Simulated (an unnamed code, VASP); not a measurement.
## FeO: VASP beside the unnamed code

```
Fe O
1.0
     0.00000    2.11134    2.11134
     2.11134    0.00000    2.11134
     2.11134    2.11134    0.00000
Fe O
1 1
Direct
  0.00000 0.00000 0.00000
  0.50000 0.50000 0.50000
```

Change from the starting cell: volume scaled by 0.9405, PAW files.

Alike in both runs: task electric field gradients; functional PBE; k mesh 16 × 16 × 16; occupations fermi-dirac, width 0.08 eV; collinear spin.

|  | VASP | unnamed code |
| --- | --- | --- |
| version | VASP 6.6.1 | unnamed code |
| potentials or method | VASP PAW PBE potentials, release 64 (Fe, O) | PAW with the unnamed code's default frozen-core files, scalar-relativistic |
| plane-wave cutoff (eV) | 520 | 420 |
| valence electrons in the cell | 14 | 22 |

The unnamed code gave:

- pressure (GPa): 12.8
- net moment per atom (μB): 1.99
- size of the moment on the site where the two differ most (μB): 3.41

Task: Estimate VASP's values.

Result: Pressure (GPa): 13.1; net moment per atom (μB): 1.99; size of the moment on the site where the two differ most (μB): 3.60.

Site moments also hang on the region over which each program counts them. VASP's potentials hold 14 valence electrons a cell and the unnamed code's 22, so a difference there can come from the potentials and not from the codes.
